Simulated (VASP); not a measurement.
# AlNi (Pmmm) in VASP: notebook

Runs on AlNi. Level: PBE. Tasks: single point.

Program: VASP 6.6.1. These are calculated values, not measurements. Logs are shortened: lines on timing, memory, paths and dates and some standing lists are left out, and cuts for length are marked.

## Step 1: The cell of the first run

The structure is orthorhombic, space group Pmmm (No. 47). The conventional cell has a = 2.571 Å, b = 2.900 Å, c = 3.100 Å, α = 90.00°, β = 90.00°, γ = 90.00°. Within 3.3 Å of Al (site symmetry mmm) lie 8 Ni at 2.48 Å and 6 Al at 2.57 to 3.10 Å. Ni (site symmetry mmm) has 8 Al at 2.48 Å and 6 Ni at 2.57 to 3.10 Å within 3.3 Å.

## Step 2: Single point, PBE (normal strain along x -0.1100, normal strain along y +0.0733)

Contents of INCAR:

```
ALGO = Fast ; EDIFF = 1E-6
ENCUT = 520 ; GGA = PE
ISIF = 2 ; ISMEAR = 0
LASPH = True ; LCHARG = False
LREAL = False ; LWAVE = False
NBANDS = 14 ; NELM = 60
PREC = Accurate ; SIGMA = 0.15
```

Contents of KPOINTS:

```
k-points
0
Gamma
  16 16 16
```

Contents of POSCAR:

```
AlNi
1.0
    1.8179426107     -1.8179125270      0.0000000000
    2.1923508873      2.1923269995      0.0000000000
    0.0000000000      0.0000000000      2.9004437058
Al Ni
1 1
Direct
    0.0000000000      0.0000000000      0.0000000000
    0.5000000000      0.5000000000      0.5000000000
```

Potentials or basis: VASP PAW PBE potentials, release 64 (Al, Ni).

Command:

```sh
$ cat potpaw_PBE.64/Al/POTCAR potpaw_PBE.64/Ni/POTCAR > POTCAR
$ mpirun -np 1 vasp_std > vasp.out
```

OUTCAR:

```text
EDIFF = 1E-6
   ENCUT = 520
   GGA = PE
   ISIF = 2
   ISMEAR = 0
   LASPH = True
   LREAL = False
   NELM = 60
   PREC = Accurate

 ion  position               nearest neighbor table
   1  0.000  0.000  0.000-   2 2.48   2 2.48   2 2.48   2 2.48   2 2.48   2 2.48   2 2.48   2 2.48

   2  0.500  0.500  0.500-   1 2.48   1 2.48   1 2.48   1 2.48   1 2.48   1 2.48   1 2.48   1 2.48

  LATTYP: Found a simple monoclinic cell.
 ALAT       =     2.5709378234
 B/A-ratio  =     1.1281656365
 C/A-ratio  =     1.2059550561
 COS(beta)  =    -0.0000137222

  Lattice vectors:

 A1 = (   1.8179426107,  -1.8179125270,   0.0000000000)
 A2 = (   0.0000000000,   0.0000000000,   2.9004437058)
 A3 = (  -2.1923508873,  -2.1923269995,   0.0000000000)

Analysis of symmetry for initial positions (statically):
=====================================================================
 Subroutine PRICEL returns:
 Original cell was already a primitive cell.

 Routine SETGRP: Setting up the symmetry group for a
 simple monoclinic supercell.

 Subroutine GETGRP returns: Found  4 space group operations
 (whereof  4 operations were pure point group operations)
 out of a pool of  4 trial point group operations.

The static configuration has the point symmetry C_2h.

Analysis of symmetry for dynamics (positions and initial velocities):
=====================================================================
 Subroutine PRICEL returns:
 Original cell was already a primitive cell.

 Routine SETGRP: Setting up the symmetry group for a
 simple monoclinic supercell.

 Subroutine GETGRP returns: Found  4 space group operations
 (whereof  4 operations were pure point group operations)
 out of a pool of  4 trial point group operations.

The dynamic configuration has the point symmetry C_2h.

 Subroutine INISYM returns: Found  4 space group operations
 (whereof  4 operations are pure point group operations),
 and found     1 'primitive' translations

----------------------------------------------------------------------------------------

                                     Primitive cell

  volume of cell :      23.1195

  direct lattice vectors                    reciprocal lattice vectors
     1.817942611 -1.817912527  0.000000000     0.275036962 -0.275039959  0.000000000
     2.192350887  2.192327000  0.000000000     0.228065037  0.228068811  0.000000000
     0.000000000  0.000000000  2.900443706     0.000000000  0.000000000  0.344774835

  length of vectors
     2.570937823  3.100435467  2.900443706     0.388963121  0.322535338  0.344774835

  position of ions in fractional coordinates (direct lattice)
     0.000000000  0.000000000  0.000000000
     0.500000000  0.500000000  0.500000000

  ion indices of the primitive-cell ions
   primitive index   ion index
                 1           1
                 2           2

----------------------------------------------------------------------------------------

 KPOINTS: k-points

Automatic generation of k-mesh.
 Grid dimensions read from file:
 generate k-points for:   16   16   16

 Generating k-lattice:

  Cartesian coordinates                     Fractional coordinates (reciprocal lattice)
     0.017189810 -0.017189997  0.000000000     0.062500000  0.000000000  0.000000000
     0.014254065  0.014254301  0.000000000     0.000000000  0.062500000  0.000000000
     0.000000000  0.000000000  0.021548427     0.000000000  0.000000000  0.062500000

  Length of vectors
     0.024310195  0.020158459  0.021548427

  Shift w.r.t. Gamma in fractional coordinates (k-lattice)
     0.000000000  0.000000000  0.000000000

 Subroutine IBZKPT returns following result:
 ===========================================

 Found   1170 irreducible k-points:

 Following reciprocal coordinates:
            Coordinates               Weight
  0.000000  0.000000  0.000000      1.000000
  0.062500  0.000000  0.000000      2.000000
  0.125000  0.000000  0.000000      2.000000
  0.187500  0.000000  0.000000      2.000000
  0.250000  0.000000  0.000000      2.000000
  0.312500  0.000000  0.000000      2.000000
[... 16 lines left out ...]
 -0.187500  0.062500  0.000000      2.000000
 -0.125000  0.062500  0.000000      2.000000
 [... further k-points ...]
   k-points           NKPTS =   1170   k-points in BZ     NKDIM =   1170   number of bands    NBANDS=     14
   number of dos      NEDOS =    301   number of ions     NIONS =      2
   total plane-waves  NPLWV =  11520
   dimension x,y,z NGX =    20 NGY =   24 NGZ =   24
   dimension x,y,z NGXF=    40 NGYF=   48 NGZF=   48
   ions per type =               1   1
   NGX,Y,Z   is equivalent  to a cutoff of  12.93, 12.87, 13.76 a.u.
   NGXF,Y,Z  is equivalent  to a cutoff of  25.87, 25.74, 27.51 a.u.
 SYSTEM =  unknown system
   PREC   = accura    normal or accurate (medium, high low for compatibility)
   ISTART =      0    job   : 0-new  1-cont  2-samecut
   ICHARG =      2    charge: 1-file 2-atom 10-const
   ISPIN  =      1    spin polarized calculation?
   LNONCOLLINEAR =      F non collinear calculations
   LSORBIT =      F    spin-orbit coupling
   LASPH  =      T    aspherical Exc in radial PAW
   ENCUT  =  520.0 eV  38.22 Ry    6.18 a.u.   4.78  5.76  5.39*2*pi/ulx,y,z
   NELM   =     60;   NELMIN=  2; NELMDL= -5     # of ELM steps
   EDIFF  = 0.1E-05   stopping-criterion for ELM
   LREAL  =      F    real-space projection
   EDIFFG = 0.1E-04   stopping-criterion for IOM
   NSW    =      0    number of steps for IOM
   IBRION =     -1    ionic relax: 0-MD 1-quasi-New 2-CG
   NFREE  =      0    steps in history (QN), initial steepest desc. (CG)
   ISIF   =      2    stress and relaxation
   ISYM   =      2    0-nonsym 1-usesym 2-fastsym
   POTIM  = 0.5000    time-step for ionic-motion
   TEBEG  =    0.0;   TEEND  =   0.0 temperature during run
   PSTRESS=    0.0 pullay stress
   NELECT =      13.0000    total number of electrons
   NUPDOWN=      -1.0000    fix difference up-down
   EMIN   =  10.00;   EMAX   =-10.00  energy-range for DOS
   EFERMI =   0.00;   METHOD = LEGACY
   ISMEAR =     0;   SIGMA  =   0.15  broadening in eV -4-tet -1-fermi 0-gaus
   EFERMI_NEDOS =   21; number of points for ismear=-14 and -15
   IALGO  =     68    algorithm
   IMIX   =      4    mixing-type and parameters
     AMIX     =   0.40;   BMIX     =  1.00
     AMIX_MAG =   1.60;   BMIX_MAG =  1.00
  volume/ion in A,a.u.               =      11.56        78.01
  Fermi-wavevector in a.u.,A,eV,Ry     =   1.351231  2.553457 24.841873  1.825826
  Thomas-Fermi vector in A             =   2.478670
   LORBIT       =      0    0 simple, 1 ext, 2 COOP (PROOUT), +10 PAW based schemes
   GGA     = PE    functional components
   LHFCALC =     F    Hartree Fock is set to
   AEXX    =    0.0000 exact exchange contribution
   IVDW    =     0    specifies the selected vdW correction
   LEPSILON=     F    determine dielectric tensor
   LRPA    =     F    only Hartree local field effects (RPA)
 non-spin polarized calculation
 RMM-DIIS sequential band-by-band and
 Gauss-broadening in eV      SIGMA  =   0.15
  energy-cutoff  :      520.00
  volume of cell :       23.12
 maximum number of plane-waves:       636
   NGX =  9   NGY = 11   NGZ = 11

 number of electron      13.0000017 magnetization

 Free energy of the ion-electron system (eV)
  ---------------------------------------------------
  ext. energy  EPLUGINS =         0.00000000
  ---------------------------------------------------
  free energy    TOTEN  =       -10.37986445 eV

  energy without entropy =      -10.36935372  energy(sigma->0) =      -10.37460908

 E-fermi :  10.5023     XC(G=0): -12.2102

 val. band max:       10.4985113433   @ k =   0.0000   0.1875   0.3125
 cond. band min:      10.5026022339   @ k =   0.5000   0.1250   0.0625
 fundamental gap:      0.0040908907
 Fermi energy:        10.5023216408

 k-point     1 :       0.0000    0.0000    0.0000
  band No.  band energies     occupation
      1      -0.9290      2.00000
      2       6.9465      2.00000
      3       7.0604      2.00000
      4       8.5845      2.00000
      5       8.9921      2.00000
      6       9.1270      2.00000
      7      13.2766      0.00000
      8      15.4472      0.00000
      9      17.5671      0.00000
     10      18.6914      0.00000
     11      20.3235      0.00000
     12      25.9880      0.00000
     13      29.5107      0.00000
     14      31.4272      0.00000

 k-point     2 :       0.0625    0.0000    0.0000
  band No.  band energies     occupation
      1      -0.8389      2.00000
      2       6.9784      2.00000
      3       7.0869      2.00000
      4       8.5925      2.00000
      5       8.9153      2.00000
      6       9.0720      2.00000
      7      13.4188      0.00000
      8      15.5673      0.00000
      9      17.4081      0.00000
     10      18.1665      0.00000
     11      20.4474      0.00000
     12      26.7551      0.00000
     13      29.5353      0.00000
     14      31.0975      0.00000

 k-point     3 :       0.1250    0.0000    0.0000
  band No.  band energies     occupation
      1      -0.5701      2.00000
      2       7.0663      2.00000
      3       7.1580      2.00000
      4       8.6154      2.00000
      5       8.7151      2.00000
      6       8.9225      2.00000
      7      13.8168      0.00000
      8      15.9137      0.00000
      9      16.2358      0.00000
     10      17.9103      0.00000
     11      20.6885      0.00000
     12      28.5508      0.00000
     13      29.4817      0.00000
     14      29.6078      0.00000
[... 324 lines left out ...]
 k-point    23 :      -0.1875    0.0625    0.0000
  band No.  band energies     occupation
      1      -0.0659      2.00000
      2       7.1710      2.00000
      3       7.2534      2.00000
      4       8.4344      2.00000
      5       8.6218      2.00000
      6       8.7231      2.00000
      7      13.7460      0.00000
      8      14.8276      0.00000
      9      16.5363      0.00000
     10      18.4749      0.00000
     11      21.1703      0.00000
     12      26.9527      0.00000
     13      29.0450      0.00000
     14      29.3360      0.00000

 k-point    24 :      -0.1250    0.0625    0.0000
  band No.  band energies     occupation
      1      -0.5085      2.00000
      2       7.0435      2.00000
      3       7.1678      2.00000
      4       8.5900      2.00000
      5       8.6980      2.00000
      6       8.9258      2.00000
      7      13.2904      0.00000
      8      15.9982      0.00000
      9      16.3978      0.00000
     10      18.3358      0.00000
     11      20.8074      0.00000
     12      28.3817      0.00000
     13      28.8465      0.00000
     14      29.0459      0.00000

 [... further k-points ...]

------------------------ aborting loop because EDIFF is reached ----------------------------------------

  FORCE on cell =-STRESS in cart. coord.  units (eV):
  Direction    XX          YY          ZZ          XY          YZ          ZX
  --------------------------------------------------------------------------------------
  -------------------------------------------------------------------------------------
  Total        1.9164399      1.9169167      0.4947294     -1.5159923      0.0000000      0.0000000
  in kB      132.8088650    132.8419129     34.2846398   -105.0579337      0.0000000      0.0000000
  external PRESSURE =      99.9784726 kB  Pullay stress =       0.0000000 kB

 VOLUME and BASIS-vectors are now :
 -----------------------------------------------------------------------------
  energy-cutoff  :      520.00
  volume of cell :       23.12
      direct lattice vectors                 reciprocal lattice vectors
     1.817942611 -1.817912527  0.000000000     0.275036962 -0.275039959  0.000000000
     2.192350887  2.192327000  0.000000000     0.228065037  0.228068811  0.000000000
     0.000000000  0.000000000  2.900443706     0.000000000  0.000000000  0.344774835

 POSITION                                       TOTAL-FORCE (eV/Angst)
 -----------------------------------------------------------------------------------
      0.00000      0.00000      0.00000         0.000000      0.000000      0.000000
      2.00515      0.18721      1.45022        -0.000000      0.000000      0.000000
 -----------------------------------------------------------------------------------
    total drift:                                0.000000      0.000000      0.000000

  FREE ENERGIE OF THE ION-ELECTRON SYSTEM (eV)
  ---------------------------------------------------
  free  energy   TOTEN  =       -10.3798644493 eV

  energy  without entropy=      -10.3693537204  energy(sigma->0) =      -10.37460908
```

Run time: 10 min. Hardware: 1 thread of Oxide Virtual Turin-like, shared host; peak memory 0.43 GiB.

What came out:

- Free energy: -10.3799 eV
- Pressure: 10.0 GPa
- Band gap on the k mesh: zero (an odd number of electrons rules out a gap without spin polarisation)

Levels at points of the mesh, in eV from the Fermi level:
| k point | band 3 | band 4 | band 5 | band 6 | band 7 | band 8 | band 9 | band 10 | band 11 | band 12 |
| --- | --- | --- | --- | --- | --- | --- | --- | --- | --- | --- |
| (0.00, 0.00, 0.00) | -3.44 | -1.92 | -1.51 | -1.38 | 2.77 | 4.94 | 7.06 | 8.19 | 9.82 | 15.49 |
| (0.50, 0.00, 0.00) | -2.89 | -2.70 | -2.52 | -1.70 | 0.06 | 8.00 | 8.35 | 9.99 | 10.05 | 11.77 |
| (0.00, 0.50, 0.00) | -3.15 | -2.50 | -1.82 | -1.34 | -1.34 | 7.98 | 9.21 | 9.75 | 13.81 | 13.94 |
| (0.50, 0.50, 0.00) | -3.25 | -2.42 | -2.28 | -2.15 | -1.24 | 2.07 | 2.73 | 12.39 | 14.01 | 14.93 |
| (0.00, 0.00, 0.50) | -3.11 | -2.88 | -1.80 | -1.44 | -0.83 | 7.39 | 7.40 | 8.70 | 13.09 | 14.00 |
| (0.50, 0.00, 0.50) | -2.68 | -2.67 | -2.43 | -2.01 | -0.96 | 2.43 | 3.37 | 10.90 | 13.10 | 13.46 |
| (0.00, 0.50, 0.50) | -3.81 | -3.49 | -1.76 | -1.73 | -1.36 | 0.58 | 1.65 | 15.75 | 16.37 | 17.72 |
| (0.50, 0.50, 0.50) | -4.20 | -1.27 | -0.89 | 1.89 | 2.09 | 2.29 | 3.46 | 4.11 | 4.76 | 5.47 |

Caveat: the cell differs from its parent crystal (normal strain along x -0.1100, normal strain along y +0.0733); the stress differs along the axes, from 3 to 13 GPa. Spin polarisation is off, so any magnetic state and its effect on volume and gap are missing.

[end of part 1 of 2]
